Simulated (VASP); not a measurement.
## TbB2Pd2: single point with PBE

TbB2Pd2:

```
CELL_PARAMETERS angstrom
0.03256 3.72307 -0.03413
3.67790 0.03256 -0.05953
1.92775 1.91940 -4.38382
ATOMIC_POSITIONS crystal
Tb 0.01940 0.00460 0.96113
Pd 0.74810 0.23152 0.49093
Pd 0.28113 0.75624 0.45839
B 0.38241 0.40356 0.20866
B 0.60319 0.59955 0.79532
```

| Item | Value |
| --- | --- |
| Program | VASP 6.6.1 |
| Task | single point |
| Functional | PBE |
| Potentials or basis | VASP PAW PBE potentials, release 64 (Tb, Pd, B) |
| Cutoff | 600 eV |
| k mesh | 5 × 5 × 4 |
| Occupations | fermi-dirac, width 0.0539 eV |
| Spin | no spin polarisation |
| Dipole correction | no |
| Further INCAR settings | ALGO = Normal; EDIFF = 1e-06; NBANDS = 30 |

```yaml
Pressure: 28.3 GPa
Largest_force: 2.580 eV/Å
Band_gap_on_the_k_mesh: zero (an odd number of electrons rules out a gap without spin polarisation)
```

Forces in eV/Å, atoms in the order of the input:
```
Tb   0.191 -0.154 -1.292
Pd   0.482  0.690  0.417
Pd   0.242 -0.820 -0.798
B   -0.624  0.319  2.483
B   -0.292 -0.034 -0.811
```

Stress tensor (GPa, compression positive):
```
26.27 -2.51  3.36
-2.51 27.95  2.92
 3.36  2.92 30.58
```

Levels at points of the mesh, in eV from the Fermi level:
| k point | band 21 | band 22 | band 23 | band 24 | band 25 | band 26 |
| --- | --- | --- | --- | --- | --- | --- |
| (0.00, 0.00, 0.00) | -0.29 | -0.06 | 0.01 | 0.06 | 0.07 | 0.09 |
| (0.00, 0.00, 0.50) | -0.03 | -0.01 | -0.01 | 0.56 | 0.60 | 0.72 |

It took 6.6 min on 1 thread of AMD EPYC 7R43 64-Core Processor (Zen 3) (shared host), peak memory 0.23 GiB.

Caveat: the k points lie up to 0.38 Å⁻¹ apart, too coarse for converged energies and pressures of a metal; spin-orbit coupling is left out, which moves the levels of the heavy elements; semilocal functionals describe open f shells poorly, which spoils levels, moments and volumes; forces of over 1 eV/Å act on the atoms, so gaps and moduli don't describe the material at rest. Spin polarisation is off, so any magnetic state and its effect on volume and gap are missing.
